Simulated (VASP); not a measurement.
# La5Br2Cl2O4 (a cell with a defect) in VASP: notebook, part 2 of 2

VASP 6.6.1.

## (3) Single point, PBE+D3(BJ), collinear spin

INCAR

```
ALGO     = Normal         # electronic algorithm
EDIFF    = 1E-7           # SCF threshold, eV
ENCUT    = 520            # plane-wave cutoff, eV
GGA      = PE             # functional
ISIF     = 2              # what is computed and relaxed
ISMEAR   = 0              # smearing method
ISPIN    = 2              # spin polarisation
IVDW     = 12             # dispersion correction
LASPH    = T              # aspherical terms in the spheres
LCHARG   = T              # write CHGCAR
LELF     = T              # ELF
LMAXMIX  = 6              # l up to which the mixer works
LORBIT   = 11             # projections on sites
LREAL    = F              # projectors in reciprocal space
LVHAR    = T            
LWAVE    = F              # write WAVECAR
MAGMOM   = 0 0 0 0 1 0 0 0 0 0 0 0 0 # initial moments
NBANDS   = 70             # bands
NELM     = 150            # most SCF steps
PREC     = Accurate       # precision mode
SIGMA    = 0.05           # smearing width, eV
```

KPOINTS

```
k-points
0
Gamma
  2 2 2
```

POSCAR

```
La5Br2Cl2O4
1.0
   -4.1430790000     -4.1430790000      0.0000000000
    4.1430790000     -4.1430790000      0.0000000000
    0.0000000000      0.0000000000      7.3054380000
La Br Cl O
5 2 2 4
Direct
    0.4884977843      0.5175131409      0.1703238415
   -0.0224936432      0.4771202112      0.8488530303
    0.0178527641     -0.0118717936      0.1703131279
    0.5258405529      0.0254980572      0.8791935813
    0.3048248229      0.8045776686      0.5976926981
   -0.0008262665      0.4988825675      0.3873865861
    0.5234724005      0.0230993742      0.3146662073
    0.5241536407      0.4060381774      0.6431459037
   -0.0937039151      0.0239252775      0.6431004902
    0.2437263348      0.7433796222      0.9849493080
    0.2379253979      0.2609639294      1.0127530411
    0.7636843211      0.2633283427      1.0411257290
    0.7612962155      0.7375582549      1.0127064756
```

Potentials or basis: VASP PAW PBE potentials, release 64 (La, Br, Cl, O).

The run is started by

```console
> cat potpaw_PBE.64/La/POTCAR potpaw_PBE.64/Br/POTCAR potpaw_PBE.64/Cl/POTCAR potpaw_PBE.64/O/POTCAR > POTCAR
> mpirun -np 1 vasp_std > vasp.out
```

OUTCAR:

```text
EDIFF = 1E-7
   ENCUT = 520
   GGA = PE
   ISIF = 2
   ISMEAR = 0
   ISPIN = 2
   IVDW = 12
   LASPH = T
   LORBIT = 11
   LREAL = F
   NELM = 150
   PREC = Accurate
 IVDW          = 12

 ion  position               nearest neighbor table
   1  0.488  0.518  0.170-  13 2.35  10 2.38  12 2.39  11 2.40   7 3.09   7 3.15   4 3.59   4 3.66

   2  0.978  0.477  0.849-  12 2.26  11 2.32  13 2.32  10 2.42   9 3.08   8 3.08   5 3.28
   3  0.018  0.988  0.170-  11 2.35  10 2.38  12 2.39  13 2.40   7 3.09   7 3.15   4 3.59   4 3.66

   4  0.526  0.025  0.879-  12 2.30  13 2.39  11 2.39  10 2.46   5 2.75   9 2.82   8 2.82   7 3.18
                             3 3.59   1 3.59   3 3.66   1 3.66
   5  0.305  0.805  0.598-   9 2.69   8 2.69   7 2.75   4 2.75   6 2.96   2 3.28
   6  0.999  0.499  0.387-   5 2.96
   7  0.523  0.023  0.315-   5 2.75   3 3.09   1 3.09   1 3.15   3 3.15   4 3.18
   8  0.524  0.406  0.643-   5 2.69   4 2.82   2 3.08
   9  0.906  0.024  0.643-   5 2.69   4 2.82   2 3.08
  10  0.244  0.743  0.985-   3 2.38   1 2.38   2 2.42   4 2.46
  11  0.238  0.261  0.013-   2 2.32   3 2.35   4 2.39   1 2.40
  12  0.764  0.263  0.041-   2 2.26   4 2.30   3 2.39   1 2.39
  13  0.761  0.738  0.013-   2 2.32   1 2.35   4 2.39   3 2.40

  LATTYP: Found a simple tetragonal cell.
 ALAT       =     5.8591985118
 C/A-ratio  =     1.2468323074

  Lattice vectors:

 A1 = (  -4.1430790000,  -4.1430790000,   0.0000000000)
 A2 = (   4.1430790000,  -4.1430790000,   0.0000000000)
 A3 = (   0.0000000000,   0.0000000000,   7.3054380000)

Analysis of symmetry for initial positions (statically):
=====================================================================
 Subroutine PRICEL returns:
[... 1301 lines left out ...]
  -------------------------------------------------------------------------------------
  Total      13.99990    18.77440    15.57123     0.00046     3.08616    -0.00189
  in kB      89.43608   119.93721    99.47429     0.00294    19.71546    -0.01209
  external pressure =      102.95 kB  Pullay stress =        0.00 kB

 VOLUME and BASIS-vectors are now :
 -----------------------------------------------------------------------------
  energy-cutoff  :      520.00
  volume of cell :      250.80
      direct lattice vectors                 reciprocal lattice vectors
    -4.143079000 -4.143079000  0.000000000    -0.120683192 -0.120683192  0.000000000
     4.143079000 -4.143079000  0.000000000     0.120683192 -0.120683192  0.000000000
     0.000000000  0.000000000  7.305438000     0.000000000  0.000000000  0.136884332

 POSITION                                       TOTAL-FORCE (eV/Angst)
 -----------------------------------------------------------------------------------
      0.12021     -4.16798      1.24429         0.000962      0.004296     -0.006182
     -2.07314     -6.02663      6.20124         0.000186      0.009161      0.017589
      4.01993     -4.16786      1.24421        -0.000980      0.004051     -0.006207
     -2.07296     -2.28424      6.42289         0.000207     -0.002194     -0.011462
      2.07052     -4.59634      4.36641         0.000010     -0.022157      0.001409
     -2.07275     -6.20657      2.83003        -0.000036     -0.001485      0.003050
     -2.07308     -2.26449      2.29877         0.000190      0.007467      0.004424
     -0.48936     -3.85386      4.69846         0.000927     -0.000366      0.008320
     -3.65573     -3.85398      4.69813        -0.001210     -0.000628      0.008547
      2.07010     -4.08966      7.19549         0.000045      0.007726     -0.001582
      0.09545     -2.06694      0.09317         0.004968      0.004028     -0.001160
     -2.07301     -4.25499      0.30044        -0.000011     -0.013605     -0.015644
     -0.09835     -6.20987      0.09283        -0.005258      0.003707     -0.001101
 -----------------------------------------------------------------------------------
    total drift:                               -0.000071      0.000875      0.000561

  FREE ENERGIE OF THE ION-ELECTRON SYSTEM (eV)
  ---------------------------------------------------
  free  energy   TOTEN  =       -86.5342113683 eV

  energy  without entropy=      -86.5323213152  energy(sigma->0) =      -86.53326634

 total charge

# of ion       s       p       d       f       tot
--------------------------------------------------
    1        2.017   5.672   0.694   0.270   8.653
    2        2.024   5.664   0.735   0.302   8.726
    3        2.017   5.672   0.694   0.270   8.653
    4        2.017   5.663   0.897   0.356   8.933
    5        2.005   5.602   1.212   0.186   9.005
    6        1.607   3.292   0.022   0.000   4.922
    7        1.616   3.339   0.042   0.000   4.996
    8        1.601   3.572   0.000   0.000   5.172
    9        1.601   3.572   0.000   0.000   5.173
   10        1.568   3.453   0.000   0.000   5.021
   11        1.571   3.476   0.000   0.000   5.046
   12        1.577   3.491   0.000   0.000   5.068
   13        1.571   3.476   0.000   0.000   5.046
--------------------------------------------------
tot         22.792  55.942   4.296   1.384  84.414

 magnetization (x)

# of ion       s       p       d       f       tot
--------------------------------------------------
    1        0.001   0.002   0.029   0.019   0.051
    2        0.001   0.002   0.012   0.007   0.022
    3        0.001   0.002   0.029   0.019   0.051
    4        0.000   0.002   0.026   0.025   0.053
    5        0.000  -0.001   0.228   0.006   0.234
    6        0.000   0.002   0.003   0.000   0.005
    7       -0.000  -0.000   0.007   0.000   0.006
    8        0.000   0.009   0.000   0.000   0.009
    9        0.000   0.009   0.000   0.000   0.009
   10        0.001   0.006   0.000   0.000   0.007
   11        0.000   0.003   0.000   0.000   0.003
   12        0.001   0.004   0.000   0.000   0.005
   13        0.000   0.003   0.000   0.000   0.003
--------------------------------------------------
tot          0.007   0.044   0.334   0.075   0.459
```

stdout:

```text
POSCAR found type information on POSCAR LaBrClO
 POSCAR found :  4 types and      13 ions
 scaLAPACK will be used
 LDA part: xc-table for (Slater+PW92), standard interpolation
 POSCAR, INCAR and KPOINTS ok, starting setup
 FFT: planning ... GRIDC
 FFT: planning ... GRID_SOFT
 FFT: planning ... GRID
 WAVECAR not read
 entering main loop
```

It took 8.5 min on 1 thread of Intel Xeon 6975P-C (Granite Rapids), shared host; peak memory 0.58 GiB.

Results:

- Free energy: -86.5342 eV
- Pressure: 10.3 GPa
- Largest force: 0.022 eV/Å
- Net moment: 0.75 μB per cell
- Site moments: La +0.05, +0.02, +0.23 (each value once); Br +0.01; Cl +0.01; O +0.01, +0.00 (each value once) μB
- Valence electrons inside the program's atomic spheres: La 8.65, 8.73, 8.93, 9.01 (each value once); Br 4.92, 5.00; Cl 5.17; O 5.02, 5.05, 5.07 (each value once)
- Dispersion energy per atom: -0.330 eV

Forces in eV/Å, atoms in the order of the input:
```
La   0.001  0.004 -0.006
La   0.000  0.009  0.018
La  -0.001  0.004 -0.006
La   0.000 -0.002 -0.011
La   0.000 -0.022  0.001
Br   0.000 -0.001  0.003
Br   0.000  0.007  0.004
Cl   0.001  0.000  0.008
Cl  -0.001 -0.001  0.009
O    0.000  0.008 -0.002
O    0.005  0.004 -0.001
O    0.000 -0.014 -0.016
O   -0.005  0.004 -0.001
```

Caveat: the k points lie up to 0.54 Å⁻¹ apart; a moment this small can come from the mesh or the smearing.
